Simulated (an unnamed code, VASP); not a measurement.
**Nb in VASP and in the unnamed code**

```
Nb
1.0
    -1.62660    1.62660    1.62660
     1.62660   -1.62660    1.62660
     1.62660    1.62660   -1.62660
Nb
1
Direct
  0.00000 0.00000 0.00000
```

Alike in both runs: functional LDA; k mesh 8 × 8 × 8; occupations gaussian, width 0.1 eV; no spin polarisation.

The unnamed code relaxed the structure, and its values are those at the end. VASP's run is a single point on that final structure, the one shown.

|  | VASP | unnamed code |
| --- | --- | --- |
| version | VASP 6.6.1 | unnamed code |
| potentials or method | VASP PAW LDA potentials, release 64 (Nb_sv), cutoff 520 eV | scalar-relativistic, plane waves, PAW |
| valence electrons in the cell | 13 | 13 |

The unnamed code gave:

| Property | Result |
| --- | --- |
| gap on the k mesh at the Fermi level (eV) | none |
| pressure (GPa) | 0.0 |

Question: What did VASP give for the same quantities?

Answer: gap on the k mesh at the Fermi level (eV): none; pressure (GPa): -0.1.

LDA's correlation is that of Perdew and Zunger in VASP and of Perdew and Wang (1992) in the unnamed code. A gap of «none» marks a metal or a gap that the smearing closes.

How long it took:

|  | VASP | unnamed code |
| --- | --- | --- |
| wall time | not given | 1.2 s |
| run on | 1 core | 4 threads |
| processor | Intel Xeon 6975P-C (Granite Rapids) | Intel Xeon Platinum 8259CL (Skylake/Cascade Lake) |
| launch command | `mpirun -np 1 vasp_std > vasp.out` | `dft run input.yaml --threads 4 --pin off --max-ram 10240MiB --backend cpu --events-out ev --progress --plain --runs-dir out` |

Each time is that of a single run on a host shared with other jobs, which can slow it. The unnamed code's time covers its whole relaxation, of 5 steps. The unnamed code was a development build.
